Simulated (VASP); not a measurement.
Here is a VASP 6.6.1 calculation.

The input INCAR:

```
SYSTEM = Fe
ALGO = Normal ; DIPOL = 0.5 0.5 0.500
EDIFF = 1E-7 ; ENCUT = 520
GGA = PE ; IDIPOL = 3
ISIF = 2 ; ISMEAR = -1
ISPIN = 2 ; LASPH = .True.
LCHARG = .False. ; LDIPOL = .True.
LMAXMIX = 4 ; LORBIT = 11
LREAL = .False. ; LWAVE = .False.
MAGMOM = 2.5 2.5 2.5 ; NBANDS = 23
NELM = 150 ; PREC = Accurate
SIGMA = 0.1
```

Contents of KPOINTS:

```
k-points
0
Gamma
  14 14 1
  0 0 0
```

File POSCAR:

```
Fe
1.0
    2.8313533356      0.0000000000      0.0000000000
    0.0000000000      2.8313533356      0.0000000000
    0.0000000000      0.0000000000     18.8314000000
Fe
3
Direct
    0.0000000000      0.0000000000      0.4248236102
    0.5000000000      0.5000000000      0.5000000000
    0.0000000000      0.0000000000      0.5751763898
```

Potentials or basis: VASP PAW PBE potentials, release 64 (Fe).

Command:

```bash
$ cat potpaw_PBE.64/Fe/POTCAR > POTCAR
$ mpirun -np 1 vasp_std > vasp.out
```

(1) What does it give for the site moments?

(2) Estimate the largest force.

(3) Predict the net moment.

## Answers

(1) Fe +2.93, +2.30 (each value once) μB.

(2) 0.059 eV/Å.

(3) 8.38 μB per cell.

The PBE single point behind this (3 atoms in its input) took 4.1 min of wall time on one MPI rank of Intel Xeon 6975P-C (Granite Rapids). The host was shared with other jobs, which can slow a run.
